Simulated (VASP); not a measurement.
# YMn3 (Pm-3m) in VASP: notebook, part 2 of 2

VASP 6.6.1. The steps go on from the part before.

## Step 4: Relaxation of cell and atoms, PBE

Input file INCAR:

```
PREC = Accurate
ENCUT = 600
EDIFF = 1E-6
ISMEAR = 0
SIGMA = 0.1
LREAL = F
LASPH = T
NELM = 60
ALGO = Fast
ISIF = 3
LWAVE = F
LCHARG = F
GGA = PE
IBRION = 2
NSW = 80
EDIFFG = -0.01
```

Input file KPOINTS:

```
Automatic mesh
0
Gamma
  10 10 10
```

Input file POSCAR:

```
YMn3
1.0
    4.1008586498      0.0000000000      0.0000000000
    0.0000000000      4.1008586498      0.0000000000
    0.0000000000      0.0000000000      4.1008586498
Mn Y
3 1
Direct
    0.0000000000      0.5000000000      0.5000000000
    0.5000000000      0.0000000000      0.5000000000
    0.5000000000      0.5000000000      0.0000000000
    0.0000000000      0.0000000000      0.0000000000
```

Potentials or basis: VASP PAW PBE potentials, release 64 (Mn_pv, Y_sv).

The run is started by

```bash
$ cat potpaw_PBE.64/Mn_pv/POTCAR potpaw_PBE.64/Y_sv/POTCAR > POTCAR
$ mpirun -np 1 vasp_std > vasp.out
```

OUTCAR:

```text
PREC = Accurate
   ENCUT = 600
   EDIFF = 1E-6
   ISMEAR = 0
   LREAL = F
   LASPH = T
   NELM = 60
   ISIF = 3
   GGA = PE
   IBRION = 2
   NSW = 80
   EDIFFG = -0.01

 ion  position               nearest neighbor table
   1  0.000  0.500  0.500-   2 2.90   3 2.90   4 2.90   3 2.90   4 2.90   2 2.90   4 2.90   4 2.90
                             2 2.90   3 2.90   3 2.90   2 2.90
   2  0.500  0.000  0.500-   1 2.90   3 2.90   4 2.90   3 2.90   4 2.90   1 2.90   3 2.90   3 2.90
                             1 2.90   4 2.90   4 2.90   1 2.90
   3  0.500  0.500  0.000-   1 2.90   2 2.90   4 2.90   1 2.90   2 2.90   2 2.90   4 2.90   2 2.90
                             1 2.90   4 2.90   1 2.90   4 2.90
   4  0.000  0.000  0.000-   1 2.90   2 2.90   3 2.90   1 2.90   2 2.90   1 2.90   3 2.90   1 2.90
                             2 2.90   3 2.90   2 2.90   3 2.90

  LATTYP: Found a simple cubic cell.
 ALAT       =     4.1008586498

  Lattice vectors:

 A1 = (   4.1008586498,   0.0000000000,   0.0000000000)
 A2 = (   0.0000000000,   4.1008586498,   0.0000000000)
 A3 = (   0.0000000000,   0.0000000000,   4.1008586498)

Analysis of symmetry for initial positions (statically):
=====================================================================
 Subroutine PRICEL returns:
 Original cell was already a primitive cell.

 Routine SETGRP: Setting up the symmetry group for a
 simple cubic supercell.

 Subroutine GETGRP returns: Found 48 space group operations
 (whereof 48 operations were pure point group operations)
 out of a pool of 48 trial point group operations.

The static configuration has the point symmetry O_h .

Analysis of symmetry for dynamics (positions and initial velocities):
=====================================================================
 Subroutine PRICEL returns:
 Original cell was already a primitive cell.

[... 138 lines left out ...]
   AEXX    =    0.0000 exact exchange contribution
   IVDW    =     0    specifies the selected vdW correction
   LEPSILON=     F    determine dielectric tensor
   LRPA    =     F    only Hartree local field effects (RPA)
 conjugate gradient relaxation of ions
 non-spin polarized calculation
 RMM-DIIS sequential band-by-band and
 Gauss-broadening in eV      SIGMA  =   0.10
  energy-cutoff  :      600.00
  volume of cell :       68.96
 maximum number of plane-waves:      2325
 NGX is ok and might be reduce to    36
   NGX = 17   NGY = 17   NGZ = 17

--------------------------------------- Ionic step        1  -------------------------------------------

 number of electron      49.9999958 magnetization

 Free energy of the ion-electron system (eV)
  ---------------------------------------------------
  ext. energy  EPLUGINS =         0.00000000
  ---------------------------------------------------
  free energy    TOTEN  =       -29.44777742 eV

  energy without entropy =      -29.38166508  energy(sigma->0) =      -29.41472125

------------------------ aborting loop because EDIFF is reached ----------------------------------------

  FORCE on cell =-STRESS in cart. coord.  units (eV):
  Direction    XX          YY          ZZ          XY          YZ          ZX
  --------------------------------------------------------------------------------------
  -------------------------------------------------------------------------------------
  Total       -6.7636530     -6.7636530     -6.7636530     -0.0000000     -0.0000000     -0.0000000
  in kB     -157.1330364   -157.1330364   -157.1330364     -0.0000000     -0.0000000     -0.0000000
  external PRESSURE =    -157.1330364 kB  Pullay stress =       0.0000000 kB
[... 291 lines left out ...]
--------------------------------------- Ionic step        9  -------------------------------------------

 number of electron      49.9999978 magnetization

 Free energy of the ion-electron system (eV)
  ---------------------------------------------------
  ext. energy  EPLUGINS =         0.00000000
  ---------------------------------------------------
  free energy    TOTEN  =       -30.02014439 eV

  energy without entropy =      -29.96521029  energy(sigma->0) =      -29.99267734

 E-fermi :   7.0410     XC(G=0): -12.4404

 val. band max:        7.0387784722   @ k =   0.3000   0.3000   0.1000
 cond. band min:       7.0448859390   @ k =   0.3000   0.3000   0.1000
 fundamental gap:      0.0061074669
 Fermi energy:         7.0409655837

 k-point     1 :       0.0000    0.0000    0.0000
  band No.  band energies     occupation
      1     -40.6347      2.00000
      2     -40.6347      2.00000
      3     -40.6347      2.00000
      4     -40.4701      2.00000
      5     -40.4701      2.00000
      6     -40.4701      2.00000
[... 781 lines left out ...]
     29       7.8852      0.00000
     30       8.3811      0.00000

 [... further k-points ...]

------------------------ aborting loop because EDIFF is reached ----------------------------------------

  FORCE on cell =-STRESS in cart. coord.  units (eV):
  Direction    XX          YY          ZZ          XY          YZ          ZX
  --------------------------------------------------------------------------------------
  -------------------------------------------------------------------------------------
  Total       -0.0368325     -0.0368325     -0.0368325     -0.0000000     -0.0000000     -0.0000000
  in kB       -1.0035009     -1.0035009     -1.0035009     -0.0000000     -0.0000000     -0.0000000
  external PRESSURE =      -1.0035009 kB  Pullay stress =       0.0000000 kB
[... 19 lines left out ...]
  FREE ENERGIE OF THE ION-ELECTRON SYSTEM (eV)
  ---------------------------------------------------
  free  energy   TOTEN  =       -30.0201443889 eV

  energy  without entropy=      -29.9652102924  energy(sigma->0) =      -29.99267734

 reached required accuracy - stopping structural energy minimisation
```

OSZICAR:

```text
N       E                     dE             d eps       ncg     rms          rms(c)
DAV:   1     0.607439637819E+03    0.60744E+03   -0.31232E+04  3360   0.223E+03
DAV:   2     0.667043473438E+01   -0.60077E+03   -0.59046E+03  3366   0.611E+02
DAV:   3    -0.333453300727E+02   -0.40016E+02   -0.37932E+02  4598   0.153E+02
DAV:   4    -0.356722135719E+02   -0.23269E+01   -0.22036E+01  4868   0.294E+01
[... 150 lines left out ...]
RMM:   2    -0.300201733014E+02    0.19596E-04   -0.96177E-04  3520   0.213E-01    0.504E-02
RMM:   3    -0.300201466828E+02    0.26619E-04   -0.13152E-04  3354   0.959E-02    0.182E-02
RMM:   4    -0.300201449937E+02    0.16892E-05   -0.16374E-05  3203   0.218E-02    0.102E-02
RMM:   5    -0.300201444872E+02    0.50644E-06   -0.15718E-05  3395   0.190E-02    0.124E-02
RMM:   6    -0.300201443889E+02    0.98381E-07   -0.16365E-06  1985   0.768E-03
   9 F= -.30020144E+02 E0= -.29992677E+02  d E =-.508447E-04
```

Run time: 9.4 min. Hardware: 1 thread of Intel Xeon 6975P-C (Granite Rapids), shared host; peak memory 0.34 GiB.

Results:

```
Free energy                           : -30.0201 eV
Relaxed volume                        : 14.70 Å³/atom
Relaxed cell                          : a = 3.889 Å, b = 3.889 Å, c = 3.889 Å, α = 90.00°, β = 90.00°, γ = 90.00°
Space group after relaxing (to 0.1 Å) : Pm-3m (No. 221)
Energy gained by relaxing             : 143.1 meV/atom
Ionic steps                           : 9
Pressure after relaxing               : -0.1 GPa
Band gap on the k mesh                : zero (bands 25 and 26 overlap by 0.93 eV)
```

Step by step:
```csv
step,energy change (eV),largest force (eV/Å),pressure (GPa),volume (Å³)
1,0.0000,0.0000,-15.71,68.96
2,-0.3227,0.0000,15.96,53.43
3,-0.5723,0.0000,-0.20,58.88
4,-0.5723,0.0000,0.14,58.69
5,-0.5724,0.0000,0.13,58.80
6,-0.5716,0.0000,-0.75,59.11
7,-0.5723,0.0000,-0.16,58.84
8,-0.5724,0.0000,-0.17,58.82
9,-0.5724,0.0000,-0.10,58.81
```

Final structure:
```yaml
crystal:
  lattice:
    - [3.88873, 0.00000, 0.00000]
    - [0.00000, 3.88873, 0.00000]
    - [0.00000, 0.00000, 3.88873]
  atoms:
    - { symbol: Mn, position: [0.00000, 0.50000, 0.50000] }
    - { symbol: Mn, position: [0.50000, 0.00000, 0.50000] }
    - { symbol: Mn, position: [0.50000, 0.50000, 0.00000] }
    - { symbol: Y, position: [0.00000, 0.00000, 0.00000] }
```

Levels at points of the mesh, in eV from the Fermi level:
| k point | band 21 | band 22 | band 23 | band 24 | band 25 | band 26 | band 27 | band 28 | band 29 | band 30 |
| --- | --- | --- | --- | --- | --- | --- | --- | --- | --- | --- |
| (0.00, 0.00, 0.00) | -0.33 | -0.33 | -0.33 | 0.72 | 0.72 | 1.28 | 1.50 | 1.50 | 1.50 | 3.62 |
| (0.50, 0.00, 0.00) | -1.18 | -1.02 | -1.02 | -0.15 | 0.04 | 0.23 | 0.27 | 0.27 | 0.86 | 1.50 |
| (0.50, 0.50, 0.00) | -1.04 | -1.04 | -0.83 | -0.69 | -0.42 | -0.05 | 0.02 | 0.02 | 0.36 | 0.49 |
| (0.50, 0.50, 0.50) | -0.39 | -0.39 | -0.39 | -0.05 | -0.05 | 0.01 | 1.30 | 1.30 | 1.30 | 2.09 |

Caveat: the run has no spin polarisation. Spin polarisation is off, so any magnetic state and its effect on volume and gap are missing.

## Step 5: Single point, PBE, collinear spin, ferromagnetic start

Input file INCAR:

```
SYSTEM = YMn3
PREC = Accurate
ENCUT = 520
EDIFF = 1E-6
ISMEAR = 0
SIGMA = 0.1
LREAL = .FALSE.
LASPH = .TRUE.
NELM = 150
ALGO = Normal
ISIF = 2
LWAVE = .FALSE.
LCHARG = .FALSE.
ISPIN = 2
MAGMOM = 4 4 4 0
LORBIT = 11
LMAXMIX = 4
GGA = PE
NBANDS = 37
```

Input file KPOINTS:

```
Automatic mesh
0
G
  10 10 10
  0 0 0
```

POSCAR is that of step 4.

The run is started by

```bash
$ cat potpaw_PBE.64/Mn_pv/POTCAR potpaw_PBE.64/Y_sv/POTCAR > POTCAR
$ mpirun -np 1 vasp_std > vasp.out
```

Run time: 1.7 min. Hardware: 1 thread of Intel Xeon 6975P-C (Granite Rapids), shared host; peak memory 0.35 GiB.

The run converged. Its results:

```
Free energy                                           : -31.9887 eV
Pressure                                              : -0.1 GPa
Net moment                                            : 9.70 μB per cell
Site moments                                          : Mn +3.23; Y -0.24 μB
Valence electrons inside the program's atomic spheres : Mn 11.55; Y 10.00
```

Levels at points of the mesh, in eV from the Fermi level:
Spin up:
```csv
k point,band 28,band 29,band 30,band 31,band 32,band 33
"(0.00, 0.00, 0.00)",-0.38,-0.38,2.24,2.24,2.24,2.51
"(0.50, 0.00, 0.00)",-1.46,-1.04,-0.38,1.56,1.56,2.04
"(0.50, 0.50, 0.00)",-1.54,-1.28,-1.13,0.85,0.85,2.45
"(0.50, 0.50, 0.50)",-0.60,-0.57,0.82,0.82,0.82,1.54
```
Spin down:
```
           k point  band 17  band 18  band 19  band 20  band 21  band 22  band 23  band 24
(0.00, 0.00, 0.00)    -1.36    -1.26    -1.26    -1.26     0.95     0.95     0.95     2.22
(0.50, 0.00, 0.00)    -0.75    -0.42    -0.42    -0.30    -0.17     0.08     0.08     1.02
(0.50, 0.50, 0.00)    -1.83    -0.31    -0.27    -0.27     0.08     0.08     0.36     0.48
(0.50, 0.50, 0.50)    -1.29    -0.16     0.58     0.58     0.58     1.08     1.08     1.08
```

## Step 6: The runs side by side

```csv
task,spin,cell,cutoff (eV),gap on the mesh (eV),pressure (GPa)
single point,off,"a = 4.101 Å, 4 atoms",520,none,-15.7
single point,off,"a = 3.890 Å, 4 atoms",520,none,-0.1
relaxation of cell and atoms,off,"relaxed from a = 4.101 Å, 4 atoms",600,none,-0.1
single point,"collinear, ferromagnetic start","a = 4.101 Å, 4 atoms",520,none,-0.1
```

Alike in all rows: level PBE; potentials or basis VASP PAW PBE potentials, release 64 (Mn_pv, Y_sv); k mesh 10 × 10 × 10; smearing gaussian 0.1 eV.

Caveats: the cell stands under tension (at least some runs).

Total energies depend on the potentials used, so only differences within one code and one set of settings carry meaning.
